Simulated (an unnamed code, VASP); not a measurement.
**Pt in VASP and in the unnamed code**

```
Pt
1.0
     2.72520    0.00000    0.00000
    -1.36260    2.36009    0.00000
     0.00000    0.00000   18.82639
Pt
8
Direct
  0.00000 0.00000 0.00000
  0.33333 0.66667 0.12500
  0.00000 0.00000 0.25000
  0.66667 0.33333 0.37500
  0.00000 0.00000 0.50000
  0.66667 0.33333 0.62500
  0.33333 0.66667 0.75000
  0.66667 0.33333 0.87500
```

Alike in both runs: task relaxation of cell and atoms; functional PBEsol; k mesh 18 × 18 × 3; occupations gaussian, width 0.1 eV; no spin polarisation.

|  | VASP | unnamed code |
| --- | --- | --- |
| version | VASP 6.6.1 | unnamed code |
| potentials or method | VASP PAW PBE potentials, release 64 (Pt) | scalar-relativistic, plane waves, PAW |
| plane-wave cutoff (eV) | 600 | 420 |
| valence electrons in the cell | 80 | 144 |

|  | VASP | unnamed code | unnamed code less VASP |
| --- | --- | --- | --- |
| gap on the k mesh at the Fermi level, each at its own relaxed structure (eV) | none | none | - |
| relaxed volume (Å³/atom) | 15.06 | 15.08 | +0.020 |
| relaxed length of the cell vector where the two differ most in proportion (Å) | 18.408 | 18.428 | +0.0202 |

VASP's potentials were made for PBE, not for PBEsol. A gap of «none» marks a metal or a gap that the smearing closes. VASP's potentials hold 80 valence electrons a cell and the unnamed code's 144, so a difference there can come from the potentials and not from the codes.

Neither program's run includes spin-orbit coupling. Noted on VASP's run: too few bands were computed for a metal, which touches its energy and stress.

How long it took:

- unnamed code: 5.7 min of wall time on 1 thread of an Arm Neoverse V1, started by `dft run input.yaml --threads 1 --pin off --max-ram 2560MiB --backend cpu --events-out ev --progress --plain --runs-dir out`.

Each run was timed once on a host shared with other jobs, which can slow it. The unnamed code's time covers its whole relaxation, of 6 steps. The unnamed code was a development build.
